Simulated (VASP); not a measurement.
Input of a VASP 6.6.1 run:

POSCAR

```
EuSb
1.0
    0.0000000000      3.6286128683      3.6286128683
    3.6286128683      0.0000000000      3.6286128683
    3.6286128683      3.6286128683      0.0000000000
Eu Sb
1 1
Direct
    0.0000000000      0.0000000000      0.0000000000
    0.2500000000      0.2500000000      0.2500000000
```

File INCAR.step1:

```
PREC = Accurate ; ENCUT = 800
ISMEAR = 0 ; SIGMA = 0.05
LREAL = F ; LASPH = T
NELM = 300 ; NBANDS = 18
GGA = PE ; ALGO = All
EDIFF = 1E-5 ; LWAVE = T
LCHARG = F ; GGA_COMPAT = F
LMAXMIX = 6 ; ISEARCH = 1
KPAR = 4
```

Contents of INCAR.step2:

```
PREC = Accurate ; ENCUT = 800
EDIFF = 1E-6 ; ISMEAR = 0
SIGMA = 0.05 ; LREAL = F
LASPH = T ; NELM = 300
ALGO = All ; ISIF = 2
LWAVE = F ; LCHARG = F
METAGGA = R2SCAN ; LMIXTAU = T
NBANDS = 18 ; ISTART = 1
GGA_COMPAT = F ; LMAXMIX = 6
ISEARCH = 1 ; KPAR = 4
```

Contents of KPOINTS:

```
Automatic mesh
0
Gamma
  8 8 8
```

Potentials or basis: VASP PAW PBE potentials, release 64 (Eu, Sb).

Command:

```console
$ cat potpaw_PBE.64/Eu/POTCAR potpaw_PBE.64/Sb/POTCAR > POTCAR
$ cp INCAR.step1 INCAR
$ mpirun -np 4 vasp_std > vasp.out
$ cp INCAR.step2 INCAR
$ mpirun -np 4 vasp_std > vasp.out
```

**Question.** Predict the pressure.

**Answer.** -2.1 GPa.

**Question.** What does it give for the band gap on the k mesh?

**Answer.** 0.25 eV (least direct gap 0.28 eV).

Caveat: the PAW data sets were made with another functional, which shifts forces and pressure a little; spin-orbit coupling is left out, which moves the levels of the heavy elements; semilocal functionals describe open f shells poorly, which spoils levels, moments and volumes. Spin polarisation is off, so any magnetic state and its effect on volume and gap are missing.

Run time: the r2SCAN single point behind this (2 atoms in its input) took 9.5 min (wall time) on 4 MPI ranks of Intel Xeon Platinum 8259CL (Skylake/Cascade Lake). The host was shared with other jobs.
